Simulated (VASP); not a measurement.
# InP (F-43m) in VASP: notebook

Aim: see how the results for InP move with the level of theory and the settings. Levels: PBEsol, LDA, r2SCAN. Tasks: G0W0 quasiparticle levels.

Program: VASP 6.6.1. These are calculated values, not measurements. Logs are shortened: lines on timing, memory, paths and dates and some standing lists are left out, and cuts for length are marked.

### 1 The cell of the first run

It takes space group F-43m (No. 216, cubic). Conventional cell: a = 5.908 Å, b = 5.908 Å, c = 5.908 Å, α = 90.00°, β = 90.00°, γ = 90.00°. Within 3.4 Å of In (site symmetry -43m) lie 4 P at 2.56 Å. P (site symmetry -43m) has 4 In at 2.56 Å within 3.4 Å.

### 2 G0W0 quasiparticle levels, PBEsol

File POSCAR:

```
InP
1.0
    0.0000000000      2.9538133435      2.9538133435
    2.9538133435      0.0000000000      2.9538133435
    2.9538133435      2.9538133435      0.0000000000
In P
1 1
Direct
    0.0000000000      0.0000000000      0.0000000000
    0.2500000000      0.2500000000      0.2500000000
```

File INCAR.step1:

```
PREC     = Accurate       # precision mode
ENCUT    = 500            # plane-wave cutoff, eV
EDIFF    = 1E-8           # SCF threshold, eV
ISMEAR   = 0              # smearing method
SIGMA    = 0.01           # smearing width, eV
LREAL    = False          # projectors in reciprocal space
LASPH    = True           # aspherical terms in the spheres
NELM     = 60             # most SCF steps
ALGO     = Normal         # electronic algorithm
LWAVE    = True           # write WAVECAR
LCHARG   = False          # write CHGCAR
GGA      = PS             # functional
```

File INCAR.step2:

```
PREC     = Accurate       # precision mode
ENCUT    = 500            # plane-wave cutoff, eV
EDIFF    = 1E-8           # SCF threshold, eV
ISMEAR   = 0              # smearing method
SIGMA    = 0.01           # smearing width, eV
LREAL    = False          # projectors in reciprocal space
LASPH    = True           # aspherical terms in the spheres
NELM     = 1              # most SCF steps
ALGO     = Exact          # electronic algorithm
LWAVE    = True           # write WAVECAR
LCHARG   = False          # write CHGCAR
GGA      = PS             # functional
NBANDS   = 77             # bands
LOPTICS  = True           # frequency-dependent dielectric function
ISTART   = 1
```

File INCAR.step3:

```
PREC     = Accurate       # precision mode
ENCUT    = 500            # plane-wave cutoff, eV
EDIFF    = 1E-8           # SCF threshold, eV
ISMEAR   = 0              # smearing method
SIGMA    = 0.01           # smearing width, eV
LREAL    = False          # projectors in reciprocal space
LASPH    = True           # aspherical terms in the spheres
ALGO     = EVGW0          # electronic algorithm
LWAVE    = False          # write WAVECAR
LCHARG   = False          # write CHGCAR
GGA      = PS             # functional
NELMGW   = 1            
NBANDS   = 77             # bands
ENCUTGW  = 60             # cutoff of the response function
NOMEGA   = 48             # frequency points
PRECFOCK = Fast         
ISTART   = 1            
NBANDSGW = 17
```

File KPOINTS:

```
regular mesh
0
Gamma
  2 2 2
```

Potentials or basis: VASP PAW PBE potentials, release 64 (In_d_GW, P_GW).

The run is started by

```sh
$ cat potpaw_PBE.64/In_d_GW/POTCAR potpaw_PBE.64/P_GW/POTCAR > POTCAR
$ cp INCAR.step1 INCAR
$ mpirun -np 1 vasp_std > vasp.out
$ cp INCAR.step2 INCAR
$ mpirun -np 1 vasp_std > vasp.out
$ cp INCAR.step3 INCAR
$ mpirun -np 1 vasp_std > vasp.out
```

OUTCAR:

```text
PREC = Accurate
   ENCUT = 500
   EDIFF = 1E-8
   ISMEAR = 0
   LREAL = False
   LASPH = True
   GGA = PS
   NELMGW = 1
   ENCUTGW = 60
   PRECFOCK = Fast
   ISTART = 1

 ion  position               nearest neighbor table
   1  0.000  0.000  0.000-   2 2.56   2 2.56   2 2.56   2 2.56
   2  0.250  0.250  0.250-   1 2.56   1 2.56   1 2.56   1 2.56

  LATTYP: Found a face centered cubic cell.
 ALAT       =     5.9076266870

  Lattice vectors:

 A1 = (   0.0000000000,   2.9538133435,   2.9538133435)
 A2 = (   2.9538133435,   0.0000000000,   2.9538133435)
 A3 = (   2.9538133435,   2.9538133435,   0.0000000000)

Analysis of symmetry for initial positions (statically):
=====================================================================
 Subroutine PRICEL returns:
 Original cell was already a primitive cell.

 Routine SETGRP: Setting up the symmetry group for a
 face centered cubic supercell.

 Subroutine GETGRP returns: Found 24 space group operations
 (whereof 24 operations were pure point group operations)
 out of a pool of 48 trial point group operations.

The static configuration has the point symmetry T_d .

Analysis of symmetry for dynamics (positions and initial velocities):
=====================================================================
 Subroutine PRICEL returns:
 Original cell was already a primitive cell.

 Routine SETGRP: Setting up the symmetry group for a
 face centered cubic supercell.

 Subroutine GETGRP returns: Found 24 space group operations
 (whereof 24 operations were pure point group operations)
 out of a pool of 48 trial point group operations.

The dynamic configuration has the point symmetry T_d .

 Subroutine INISYM returns: Found 24 space group operations
 (whereof 24 operations are pure point group operations),
 and found     1 'primitive' translations

----------------------------------------------------------------------------------------

                                     Primitive cell

  volume of cell :      51.5441

  direct lattice vectors                    reciprocal lattice vectors
     0.000000000  2.953813343  2.953813343    -0.169272714  0.169272714  0.169272714
     2.953813343  0.000000000  2.953813343     0.169272714 -0.169272714  0.169272714
     2.953813343  2.953813343  0.000000000     0.169272714  0.169272714 -0.169272714

  length of vectors
     4.177322891  4.177322891  4.177322891     0.293188940  0.293188940  0.293188940

  position of ions in fractional coordinates (direct lattice)
     0.000000000  0.000000000  0.000000000
     0.250000000  0.250000000  0.250000000

  ion indices of the primitive-cell ions
   primitive index   ion index
                 1           1
                 2           2

----------------------------------------------------------------------------------------

 KPOINTS: regular mesh

Automatic generation of k-mesh.
 Grid dimensions read from file:
 generate k-points for:    2    2    2

 Generating k-lattice:

  Cartesian coordinates                     Fractional coordinates (reciprocal lattice)
    -0.084636357  0.084636357  0.084636357     0.500000000  0.000000000  0.000000000
     0.084636357 -0.084636357  0.084636357     0.000000000  0.500000000  0.000000000
     0.084636357  0.084636357 -0.084636357     0.000000000  0.000000000  0.500000000

  Length of vectors
     0.146594470  0.146594470  0.146594470

  Shift w.r.t. Gamma in fractional coordinates (k-lattice)
     0.000000000  0.000000000  0.000000000

 Subroutine IBZKPT returns following result:
 ===========================================

 Found      3 irreducible k-points:

 Following reciprocal coordinates:
            Coordinates               Weight
  0.000000  0.000000  0.000000      1.000000
  0.500000  0.000000  0.000000      4.000000
  0.500000  0.500000  0.000000      3.000000
   k-points           NKPTS =      3   k-points in BZ     NKDIM =      8   number of bands    NBANDS=     77
   number of dos      NEDOS =    301   number of ions     NIONS =      2
   total plane-waves  NPLWV =  27000
   dimension x,y,z NGX =    30 NGY =   30 NGZ =   30
   dimension x,y,z NGXF=    60 NGYF=   60 NGZF=   60
   ions per type =               1   1
   NGX,Y,Z   is equivalent  to a cutoff of  11.94, 11.94, 11.94 a.u.
   NGXF,Y,Z  is equivalent  to a cutoff of  23.88, 23.88, 23.88 a.u.
 SYSTEM =  unknown system
   PREC   = accura    normal or accurate (medium, high low for compatibility)
   ISTART =      1    job   : 0-new  1-cont  2-samecut
   ICHARG =      0    charge: 1-file 2-atom 10-const
   ISPIN  =      1    spin polarized calculation?
   LNONCOLLINEAR =      F non collinear calculations
   LSORBIT =      F    spin-orbit coupling
   LASPH  =      T    aspherical Exc in radial PAW
   ENCUT  =  500.0 eV  36.75 Ry    6.06 a.u.   7.62  7.62  7.62*2*pi/ulx,y,z
   NELM   =     60;   NELMIN=  2; NELMDL=  0     # of ELM steps
   EDIFF  = 0.1E-07   stopping-criterion for ELM
   LREAL  =      F    real-space projection
   EDIFFG = 0.1E-06   stopping-criterion for IOM
   NSW    =      0    number of steps for IOM
   IBRION =     -1    ionic relax: 0-MD 1-quasi-New 2-CG
   NFREE  =      0    steps in history (QN), initial steepest desc. (CG)
   ISIF   =      0    stress and relaxation
   ISYM   =      3    0-nonsym 1-usesym 2-fastsym
   POTIM  = 0.5000    time-step for ionic-motion
   TEBEG  =    0.0;   TEEND  =   0.0 temperature during run
   PSTRESS=    0.0 pullay stress
   NELECT =      18.0000    total number of electrons
   NUPDOWN=      -1.0000    fix difference up-down
   EMIN   =  10.00;   EMAX   =-10.00  energy-range for DOS
   EFERMI =   0.00;   METHOD = LEGACY
   ISMEAR =     0;   SIGMA  =   0.01  broadening in eV -4-tet -1-fermi 0-gaus
   EFERMI_NEDOS =   21; number of points for ismear=-14 and -15
   IALGO  =     38    algorithm
   IMIX   =      4    mixing-type and parameters
     AMIX     =   0.40;   BMIX     =  1.00
     AMIX_MAG =   1.60;   BMIX_MAG =  1.00
  volume/ion in A,a.u.               =      25.77       173.92
  Fermi-wavevector in a.u.,A,eV,Ry     =   1.152850  2.178570 18.082986  1.329062
  Thomas-Fermi vector in A             =   2.289498
   LORBIT       =      0    0 simple, 1 ext, 2 COOP (PROOUT), +10 PAW based schemes
   GGA     = PS    functional components
   LHFCALC =     T    Hartree Fock is set to
   PRECFOCK=fast      Normal, Fast or Accurate (Low or Medium for compatibility)
   ENCUT4O =  -1.0   cutoff for four orbital integrals eV
   NKREDX  =     1    reduce k-point grid by
   NKREDY  =     1    reduce k-point grid by
   NKREDZ  =     1    reduce k-point grid by
   AEXX    =    1.0000 exact exchange contribution
   HFSCREEN=    0.0000 screening length (either q_TF or 0.3 A-1)
   HFSCREENC=   0.0000 screening length for correlation (either q_TF or 0.3 A-1)
   ENCUTFOCK=  -1.0 apply spherical cutoff to Coloumb kernel
   IVDW    =     0    specifies the selected vdW correction
   LEPSILON=     F    determine dielectric tensor
   LRPA    =     F    only Hartree local field effects (RPA)
   LRPAFORCE           =     F    calculate RPA forces
   ENCUTGW             =  60.0    cutoff for response function in eV
   ENCUTGWSOFT         =  48.0    soft cutoff for Coulomb kernel in GW response function in eV
   ENCUTLF             =  -1.0    cutoff for local field effects
   NELMGW              =     1    number of iterations in solving QP/BSE equation
   NELMHF              =     1    number of iterations in the inner HF iteration
   NKREDLFX            =     1    NKREDLFY  =   1   NKREDLFZ  =   1
 non-spin polarized calculation
 Gauss-broadening in eV      SIGMA  =   0.01
  energy-cutoff  :      500.00
  volume of cell :       51.54
 maximum number of plane-waves:      1363
  NGX = 18; NGY = 18; NGZ = 18
   NGX = 15   NGY = 15   NGZ = 15
 maximum number of plane-waves:        59
 NGX is ok and might be reduce to    14

 QP shifts <psi_nk| G(iteration)W_0 |psi_nk>: iteration 1
 for sc-GW calculations column KS-energies equals QP-energies in previous step
 and V_xc(KS)=  KS-energies - (<T + V_ion + V_H > + <T+V_H+V_ion>^1  + <V_x>^1)

 k-point   1 :       0.0000    0.0000    0.0000
  band No.  KS-energies  QP-energies   sigma(KS)   V_xc(KS)     V^pw_x(r,r')   Z            occupation Imag(sigma)

      1     -10.5653     -12.3081     -18.9571     -16.5801     -25.3986       0.7332       2.0000       0.4138
      2     -10.5653     -12.3081     -18.9571     -16.5801     -25.3986       0.7332       2.0000       0.4138
      3     -10.5653     -12.3081     -18.9571     -16.5801     -25.3986       0.7332       2.0000       0.4138
      4     -10.4403     -12.2013     -19.0388     -16.6478     -25.3719       0.7365       2.0000       0.3594
      5     -10.4403     -12.2013     -19.0388     -16.6478     -25.3719       0.7365       2.0000       0.3594
      6      -7.4599      -7.5959     -11.4536     -11.2579     -17.9738       0.6951       2.0000       1.2006
[... 9 lines left out ...]
     16      13.1176      13.6124      -9.5578     -10.1781      -4.4683       0.7977       0.0000      -0.3363
     17      14.6924      14.5957      -7.6597      -7.5378      -2.0613       0.7935       0.0000      -0.5269

 k-point   2 :       0.5000    0.0000    0.0000
  band No.  KS-energies  QP-energies   sigma(KS)   V_xc(KS)     V^pw_x(r,r')   Z            occupation Imag(sigma)

      1     -10.6536     -12.3394     -18.6897     -16.3974     -25.2060       0.7355       2.0000       0.4750
      2     -10.5319     -12.2824     -18.9848     -16.6059     -25.4060       0.7359       2.0000       0.4052
      3     -10.5319     -12.2824     -18.9848     -16.6059     -25.4060       0.7359       2.0000       0.4052
      4     -10.4263     -12.1903     -19.0622     -16.6726     -25.4035       0.7382       2.0000       0.3569
      5     -10.4263     -12.1903     -19.0622     -16.6726     -25.4035       0.7382       2.0000       0.3569
      6      -5.7498      -5.9728     -12.4233     -12.1065     -18.3565       0.7038       2.0000       0.8933
[... 9 lines left out ...]
     16      14.2998      14.8521      -9.5774     -10.2736      -4.1879       0.7932       0.0000      -0.4159
     17      15.8631      16.4103      -9.6355     -10.3369      -3.8405       0.7803       0.0000      -0.5580

 k-point   3 :       0.5000    0.5000    0.0000
  band No.  KS-energies  QP-energies   sigma(KS)   V_xc(KS)     V^pw_x(r,r')   Z            occupation Imag(sigma)

      1     -10.7129     -12.3863     -18.6329     -16.3556     -25.1771       0.7348       2.0000       0.4947
      2     -10.4857     -12.2327     -18.9426     -16.5656     -25.2791       0.7349       2.0000       0.3697
      3     -10.4713     -12.2376     -19.0847     -16.6918     -25.4932       0.7381       2.0000       0.3894
      4     -10.4713     -12.2376     -19.0847     -16.6918     -25.4932       0.7381       2.0000       0.3894
      5     -10.4082     -12.1762     -19.0747     -16.6847     -25.4078       0.7398       2.0000       0.3521
      6      -5.0691      -5.2940     -12.6185     -12.3081     -18.3759       0.7249       2.0000       0.8603
[... 9 lines left out ...]
     16      15.4969      16.0191      -9.7169     -10.3749      -4.3662       0.7937       0.0000      -0.4491
     17      15.4969      16.0191      -9.7169     -10.3749      -4.3662       0.7937       0.0000      -0.4491
```

It took 31 s on 1 thread of AMD EPYC 9R45 (Zen 5), shared host; peak memory 0.38 GiB.

What came out:

```
Band gap on the k mesh, mean-field level : 0.37 eV, direct
Quasiparticle gap                        : 0.98 eV
Least direct quasiparticle gap           : 0.98 eV
```

Caveat: the k points lie up to 0.92 Å⁻¹ apart; bands, screening cutoff and mesh are small and nothing is extrapolated, so the quasiparticle values aren't converged; spin-orbit coupling is left out, which moves the levels of the heavy elements.

[end of part 1 of 2]
